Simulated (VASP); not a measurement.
# Zn2CdN2 (P-3m1) in VASP: notebook

Runs on Zn2CdN2. Level: PBEsol. Tasks: single point, relaxation of cell and atoms.

All numbers are computed with VASP 6.6.1; they aren't measurements. Logs are shortened: lines on timing, memory, paths and dates and some standing lists are left out, and cuts for length are marked.

### Step 1. The cell of the first run

The structure is trigonal, space group P-3m1 (No. 164). The conventional cell has a = 3.414 Å, b = 3.414 Å, c = 5.954 Å, α = 90.00°, β = 90.00°, γ = 120.00°. Zn (site symmetry 3m) has 4 N at 2.04 to 2.28 Å and 3 Zn at 2.64 Å within 2.7 Å. Within 3.5 Å of Cd (site symmetry -3m) lie 6 N at 2.52 Å and 6 Zn at 2.88 Å and 6 Cd at 3.41 Å. N (site symmetry 3m) has 4 Zn at 2.04 to 2.28 Å and 3 Cd at 2.52 Å within 2.7 Å.

### Step 2. Single point, PBEsol

The input, INCAR:

```
PREC = Accurate
ENCUT = 520
EDIFF = 1E-6
ISMEAR = 0
SIGMA = 0.1
LREAL = False
LASPH = True
NELM = 80
ALGO = Normal
ISIF = 2
LWAVE = False
LCHARG = False
GGA = PS
NBANDS = 31
```

The input, KPOINTS:

```
regular mesh
0
Gamma
  12 12 6
```

The input, POSCAR:

```
Zn2CdN2
1.0
    3.4141943272      0.0000000000      0.0000000000
   -1.7070971636      2.9567790208      0.0000000000
    0.0000000000      0.0000000000      5.9544858149
Zn Cd N
2 1 2
Direct
    0.6666666667      0.3333333333      0.1477153707
    0.3333333333      0.6666666667      0.8522846293
    0.0000000000      0.0000000000      0.5000000000
    0.6666666667      0.3333333333      0.7647637373
    0.3333333333      0.6666666667      0.2352362627
```

Potentials or basis: VASP PAW PBE potentials, release 64 (Zn, Cd, N).

Command:

```console
$ cat potpaw_PBE.64/Zn/POTCAR potpaw_PBE.64/Cd/POTCAR potpaw_PBE.64/N/POTCAR > POTCAR
$ mpirun -np 1 vasp_std > vasp.out
```

OUTCAR:

```text
PREC = Accurate
   ENCUT = 520
   EDIFF = 1E-6
   ISMEAR = 0
   LREAL = False
   LASPH = True
   NELM = 80
   ISIF = 2
   GGA = PS

 ion  position               nearest neighbor table
   1  0.667  0.333  0.148-   5 2.04   5 2.04   5 2.04   4 2.28   2 2.64   2 2.64   2 2.64   3 2.88
                             3 2.88   3 2.88
   2  0.333  0.667  0.852-   4 2.04   4 2.04   4 2.04   5 2.28   1 2.64   1 2.64   1 2.64   3 2.88
                             3 2.88   3 2.88
   3  0.000  0.000  0.500-   4 2.52   5 2.52   5 2.52   4 2.52   4 2.52   5 2.52   1 2.88   2 2.88
                             2 2.88   1 2.88   2 2.88   1 2.88
   4  0.667  0.333  0.765-   2 2.04   2 2.04   2 2.04   1 2.28   3 2.52   3 2.52   3 2.52
   5  0.333  0.667  0.235-   1 2.04   1 2.04   1 2.04   2 2.28   3 2.52   3 2.52   3 2.52

  LATTYP: Found a hexagonal cell.
 ALAT       =     3.4141943272
 C/A-ratio  =     1.7440383424

  Lattice vectors:

 A1 = (   3.4141943272,   0.0000000000,   0.0000000000)
 A2 = (  -1.7070971636,   2.9567790208,   0.0000000000)
 A3 = (   0.0000000000,   0.0000000000,   5.9544858149)

Analysis of symmetry for initial positions (statically):
=====================================================================
 Subroutine PRICEL returns:
 Original cell was already a primitive cell.

 Routine SETGRP: Setting up the symmetry group for a
 hexagonal supercell.

 Subroutine GETGRP returns: Found 12 space group operations
 (whereof 12 operations were pure point group operations)
 out of a pool of 24 trial point group operations.

The static configuration has the point symmetry D_3d.

Analysis of symmetry for dynamics (positions and initial velocities):
=====================================================================
 Subroutine PRICEL returns:
 Original cell was already a primitive cell.

 Routine SETGRP: Setting up the symmetry group for a
 hexagonal supercell.

 Subroutine GETGRP returns: Found 12 space group operations
 (whereof 12 operations were pure point group operations)
 out of a pool of 24 trial point group operations.

The dynamic configuration has the point symmetry D_3d.

 Subroutine INISYM returns: Found 12 space group operations
 (whereof 12 operations are pure point group operations),
 and found     1 'primitive' translations

----------------------------------------------------------------------------------------

                                     Primitive cell

  volume of cell :      60.1106

  direct lattice vectors                    reciprocal lattice vectors
[... 98 lines left out ...]
   NFREE  =      0    steps in history (QN), initial steepest desc. (CG)
   ISIF   =      2    stress and relaxation
   ISYM   =      2    0-nonsym 1-usesym 2-fastsym
   POTIM  = 0.5000    time-step for ionic-motion
   TEBEG  =    0.0;   TEEND  =   0.0 temperature during run
   PSTRESS=    0.0 pullay stress
   NELECT =      46.0000    total number of electrons
   NUPDOWN=      -1.0000    fix difference up-down
   EMIN   =  10.00;   EMAX   =-10.00  energy-range for DOS
   EFERMI =   0.00;   METHOD = LEGACY
   ISMEAR =     0;   SIGMA  =   0.10  broadening in eV -4-tet -1-fermi 0-gaus
   EFERMI_NEDOS =   21; number of points for ismear=-14 and -15
   IALGO  =     38    algorithm
   IMIX   =      4    mixing-type and parameters
     AMIX     =   0.40;   BMIX     =  1.00
     AMIX_MAG =   1.60;   BMIX_MAG =  1.00
  volume/ion in A,a.u.               =      12.02        81.13
  Fermi-wavevector in a.u.,A,eV,Ry     =   1.497420  2.829714 30.507893  2.242267
  Thomas-Fermi vector in A             =   2.609310
   LORBIT       =      0    0 simple, 1 ext, 2 COOP (PROOUT), +10 PAW based schemes
   GGA     = PS    functional components
   LHFCALC =     F    Hartree Fock is set to
   AEXX    =    0.0000 exact exchange contribution
   IVDW    =     0    specifies the selected vdW correction
   LEPSILON=     F    determine dielectric tensor
   LRPA    =     F    only Hartree local field effects (RPA)
 non-spin polarized calculation
 Gauss-broadening in eV      SIGMA  =   0.10
  energy-cutoff  :      520.00
  volume of cell :       60.11
 maximum number of plane-waves:      1642
 NGX is ok and might be reduce to    28

 number of electron      46.0000012 magnetization

 Free energy of the ion-electron system (eV)
  ---------------------------------------------------
  ext. energy  EPLUGINS =         0.00000000
  ---------------------------------------------------
  free energy    TOTEN  =       -20.37740883 eV

  energy without entropy =      -20.37696669  energy(sigma->0) =      -20.37718776

 E-fermi :   3.4509     XC(G=0): -12.1459

 val. band max:        3.4104278225   @ k =   0.0000   0.0000   0.5000
 cond. band min:       3.5227390354   @ k =   0.0000   0.0000   0.1667
 fundamental gap:      0.1123112129
 Fermi energy:         3.4508943855

 k-point     1 :       0.0000    0.0000    0.0000
  band No.  band energies     occupation
      1     -11.8899      2.00000
      2     -10.7386      2.00000
      3      -5.2746      2.00000
      4      -5.0172      2.00000
      5      -5.0172      2.00000
      6      -4.8056      2.00000
[... 805 lines left out ...]
     30      12.6303      0.00000
     31      13.0912      0.00000

 [... further k-points ...]

------------------------ aborting loop because EDIFF is reached ----------------------------------------

  FORCE on cell =-STRESS in cart. coord.  units (eV):
  Direction    XX          YY          ZZ          XY          YZ          ZX
  --------------------------------------------------------------------------------------
  -------------------------------------------------------------------------------------
  Total        0.4072308      0.4072308      0.3555478     -0.0000000      0.0000000      0.0000000
  in kB       10.8542496     10.8542496      9.4767022     -0.0000000      0.0000000      0.0000000
  external PRESSURE =      10.3950671 kB  Pullay stress =       0.0000000 kB

 VOLUME and BASIS-vectors are now :
 -----------------------------------------------------------------------------
  energy-cutoff  :      520.00
  volume of cell :       60.11
      direct lattice vectors                 reciprocal lattice vectors
     3.414194327  0.000000000  0.000000000     0.292894869  0.169102931  0.000000000
    -1.707097164  2.956779021  0.000000000     0.000000000  0.338205863  0.000000000
     0.000000000  0.000000000  5.954485815     0.000000000  0.000000000  0.167940613

 POSITION                                       TOTAL-FORCE (eV/Angst)
 -----------------------------------------------------------------------------------
      1.70710      0.98559      0.87957         0.000000      0.000000     -0.012396
     -0.00000      1.97119      5.07492        -0.000000     -0.000000      0.012396
      0.00000      0.00000      2.97724         0.000000      0.000000      0.000000
      1.70710      0.98559      4.55377         0.000000      0.000000      0.007920
     -0.00000      1.97119      1.40071        -0.000000     -0.000000     -0.007920
 -----------------------------------------------------------------------------------
    total drift:                                0.000000      0.000000      0.000000

  FREE ENERGIE OF THE ION-ELECTRON SYSTEM (eV)
  ---------------------------------------------------
  free  energy   TOTEN  =       -20.3774088298 eV

  energy  without entropy=      -20.3769666930  energy(sigma->0) =      -20.37718776
```

stdout:

```text
POSCAR found type information on POSCAR ZnCdN
 POSCAR found :  3 types and       5 ions
 scaLAPACK will be used
 -----------------------------------------------------------------------------
|                                                                             |
|                                                                             |
|     You enforced a specific xc type in the INCAR file but a different       |
|     I HOPE YOU KNOW WHAT YOU ARE DOING!                                     |
|                                                                             |
 -----------------------------------------------------------------------------

 LDA part: xc-table for (Slater+PW92), standard interpolation
 POSCAR, INCAR and KPOINTS ok, starting setup
 FFT: planning ... GRIDC
 FFT: planning ... GRID_SOFT
 FFT: planning ... GRID
 WAVECAR not read
 entering main loop
```

Wall time 1.9 min (1 thread of AMD EPYC 9R45 (Zen 5), shared host); peak memory 0.28 GiB.

What came out:

```yaml
Free_energy: -20.3774 eV
Pressure: 1.0 GPa
Largest_force: 0.012 eV/Å
Band_gap_on_the_k_mesh: zero (bands 23 and 24 overlap by 0.28 eV)
```

Forces in eV/Å, atoms in the order of the input:
```
Zn   0.000  0.000 -0.012
Zn   0.000  0.000  0.012
Cd   0.000  0.000  0.000
N    0.000  0.000  0.008
N    0.000  0.000 -0.008
```

Stress tensor (GPa, compression positive):
```
1.09 0.00 0.00
0.00 1.09 0.00
0.00 0.00 0.95
```

Caveat: semilocal functionals underestimate gaps, and a narrow one can read as zero; the PAW data sets were made with another functional, which shifts forces and pressure a little.

### Step 3. Relaxation of cell and atoms, PBEsol

This run uses another cell than the first one, of 12.73 Å³/atom.

The input, INCAR:

```
SYSTEM = Zn2CdN2
PREC     = Accurate       ! precision mode
ENCUT    = 600            ! plane-wave cutoff, eV
EDIFF    = 1E-7           ! SCF threshold, eV
ISMEAR   = 0              ! smearing method
SIGMA    = 0.1            ! smearing width, eV
LREAL    = .FALSE.        ! projectors in reciprocal space
LASPH    = .TRUE.         ! aspherical terms in the spheres
NELM     = 100            ! most SCF steps
ALGO     = Normal         ! electronic algorithm
ISIF     = 3              ! what is computed and relaxed
LWAVE    = .FALSE.        ! write WAVECAR
LCHARG   = .FALSE.        ! write CHGCAR
GGA      = PS             ! functional
IBRION   = 2              ! ionic algorithm
NSW      = 100            ! ionic steps
EDIFFG   = -0.005         ! ionic threshold
```

The input, KPOINTS:

```
Automatic mesh
0
G
  12 12 6
  0 0 0
```

The input, POSCAR:

```
Zn2CdN2
1.0
    3.4684690724      0.0000000000      0.0000000000
   -1.7342345362      3.0037823289      0.0000000000
    0.0000000000      0.0000000000      6.1113010189
Zn Cd N
2 1 2
Direct
    0.6666666700      0.3333333300      0.1481300000
    0.3333333300      0.6666666700      0.8518700000
    0.0000000000      0.0000000000      0.5000000000
    0.6666666700      0.3333333300      0.7660630000
    0.3333333300      0.6666666700      0.2339370000
```

Potentials or basis: VASP PAW PBE potentials, release 64 (Zn, Cd, N).

Command:

```console
$ cat potpaw_PBE.64/Zn/POTCAR potpaw_PBE.64/Cd/POTCAR potpaw_PBE.64/N/POTCAR > POTCAR
$ mpirun -np 1 vasp_std > vasp.out
```

Run time: 9.4 min. Hardware: 1 thread of AMD EPYC 9R45 (Zen 5), shared host; peak memory 0.32 GiB.

Results (log left out):

| Item | Value |
| --- | --- |
| Free energy | -20.3871 eV |
| Relaxed volume | 12.09 Å³/atom |
| Relaxed cell | a = 3.421 Å, b = 3.421 Å, c = 5.966 Å, α = 90.00°, β = 90.00°, γ = 120.00° |
| Space group after relaxing (to 0.1 Å) | P-3m1 (No. 164) |
| Energy gained by relaxing | 13.7 meV/atom |
| Ionic steps | 7 |
| Pressure after relaxing | 0.0 GPa |
| Largest force after relaxing | 0.003 eV/Å |
| Band gap on the k mesh | zero (bands 23 and 24 overlap by 0.27 eV) |

Forces in eV/Å, atoms in the order of the input:
```
Zn   0.000  0.000 -0.003
Zn   0.000  0.000  0.003
Cd   0.000  0.000  0.000
N    0.000  0.000  0.003
N    0.000  0.000 -0.003
```

Step by step:
```
step  energy change (eV)  largest force (eV/Å)  pressure (GPa)  volume (Å³)
   1              0.0000                0.0793           -6.56        63.67
   2             -0.0445                0.1419            4.30        58.99
   3             -0.0661                0.0578           -0.04        60.61
   4             -0.0673                0.0370           -0.02        60.56
   5             -0.0683                0.0074            0.04        60.45
   6             -0.0683                0.0069            0.03        60.45
   7             -0.0683                0.0031           -0.03        60.47
```

Final structure:
```yaml
crystal:
  lattice:
    - [3.42121, 0.00000, 0.00000]
    - [-1.71060, 2.96285, 0.00000]
    - [0.00000, 0.00000, 5.96567]
  atoms:
    - { symbol: Zn, position: [0.66667, 0.33333, 0.14768] }
    - { symbol: Zn, position: [0.33333, 0.66667, 0.85232] }
    - { symbol: Cd, position: [0.00000, 0.00000, 0.50000] }
    - { symbol: N, position: [0.66667, 0.33333, 0.76522] }
    - { symbol: N, position: [0.33333, 0.66667, 0.23478] }
```

Levels at points of the mesh, in eV from the Fermi level:
```
           k point  band 21  band 22  band 23  band 24  band 25  band 26
(0.00, 0.00, 0.00)    -0.53    -0.53    -0.31    -0.31     2.20     5.77
(0.50, 0.00, 0.00)    -2.80    -1.58    -0.96     2.93     3.03     4.36
(0.00, 0.00, 0.50)    -0.76    -0.04    -0.04     1.39     1.90     5.86
(0.50, 0.00, 0.50)    -1.87    -1.69    -1.53     1.69     2.25     5.74
```

Caveat: semilocal functionals underestimate gaps, and a narrow one can read as zero; the PAW data sets were made with another functional, which shifts forces and pressure a little.

The gap in the log of VASP goes by the Fermi energy; the results here count the filled bands.